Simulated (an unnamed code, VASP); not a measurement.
## Na3Zn2N: VASP beside the unnamed code

INCAR

```
PREC     = Accurate       # precision mode
ENCUT    = 600            # plane-wave cutoff, eV
EDIFF    = 1E-6           # SCF threshold, eV
ISMEAR   = 0              # smearing method
SIGMA    = 0.1            # smearing width, eV
LREAL    = False          # projectors in reciprocal space
LASPH    = True           # aspherical terms in the spheres
NELM     = 80             # most SCF steps
ALGO     = Normal         # electronic algorithm
ISIF     = 3              # what is computed and relaxed
LWAVE    = False          # write WAVECAR
LCHARG   = False          # write CHGCAR
GGA      = PE             # functional
IBRION   = 2              # ionic algorithm
NSW      = 90             # ionic steps
EDIFFG   = -0.04          # ionic threshold
```

Contents of KPOINTS:

```
regular mesh
0
Gamma
  4 4 4
```

Contents of POSCAR:

```
Na3Zn2N
1.0
    4.9782069400      0.0000000000      0.0000000000
    0.0000000000      4.9782069400      0.0000000000
    0.0000000000      0.0000000000      4.8025467600
Na Zn N
3 2 1
Direct
    0.0000000000      0.5000000000      0.5000000000
    0.5000000000      0.0000000000      0.5000000000
    0.5000000000      0.5000000000      0.5000000000
    0.0000000000      0.0000000000      0.2554811600
    0.0000000000      0.0000000000      0.7445188400
    0.5000000000      0.5000000000      0.0000000000
```

Input for the unnamed code:

```yaml
crystal:
  lattice:
    - [4.97820694, 0.0, 0.0]
    - [0.0, 4.97820694, 0.0]
    - [0.0, 0.0, 4.80254676]
  atoms:
    - { symbol: Na, position: [0.0, 0.5, 0.5] }
    - { symbol: Na, position: [0.5, 0.0, 0.5] }
    - { symbol: Na, position: [0.5, 0.5, 0.5] }
    - { symbol: Zn, position: [0.0, 0.0, 0.25548116] }
    - { symbol: Zn, position: [0.0, 0.0, 0.74451884] }
    - { symbol: "N", position: [0.5, 0.5, 0.0] }
basis:
  ecutwfc: 420
kpoints:
  mp_grid: { grid: [4, 4, 4] }
hamiltonian:
  xc: pbe
scf:
  occupations: { method: gaussian, width: 0.1 }
  lower_state_search: "off"
output:
  forces: true
  stress: true
  eigenvalues: true
relax:
  adjacent_minimum: "off"
  f_tol: 0.04
  max_steps: 70
  cell: { stress_tol: 0.4 }
```

Alike in both runs: task relaxation of cell and atoms; functional PBE; k mesh 4 × 4 × 4; occupations gaussian, width 0.1 eV; no spin polarisation.

|  | VASP | unnamed code |
| --- | --- | --- |
| version | VASP 6.6.1 | unnamed code |
| potentials or method | VASP PAW PBE potentials, release 64 (Na_pv, Zn, N), cutoff 600 eV | scalar-relativistic, plane waves, PAW |
| valence electrons in the cell | 50 | 56 |

The unnamed code gave:

- gap on the k mesh at the Fermi level, each at its own relaxed structure (eV): none
- relaxed volume (Å³/atom): 26.37
- relaxed cell length with the largest relative difference (Å): 5.892

Question: Estimate VASP's values.

Answer: gap on the k mesh at the Fermi level, each at its own relaxed structure (eV): none; relaxed volume (Å³/atom): 25.94; relaxed cell length with the largest relative difference (Å): 5.837.

A gap of «none» marks a metal or a gap that the smearing closes. VASP's potentials hold 50 valence electrons a cell and the unnamed code's 56, so a difference there can come from the potentials and not from the codes.

Noted on VASP's run: the volume moved by over 15 %.

How long it took:

|  | VASP | unnamed code |
| --- | --- | --- |
| wall time | not given | 55 s |
| run on | 1 core | 1 thread |
| processor | Intel Xeon 6455B | Arm Neoverse V1 |
| launch command | `mpirun -np 1 vasp_std > vasp.out` | `dft run input.yaml --threads 1 --pin off --max-ram 2560MiB --backend cpu --events-out ev --progress --plain --runs-dir out` |

Each run was timed once on a shared host, so it is rough. The unnamed code's time covers its whole relaxation, of 9 steps. The unnamed code was a development build. These times show the scale of the cost.
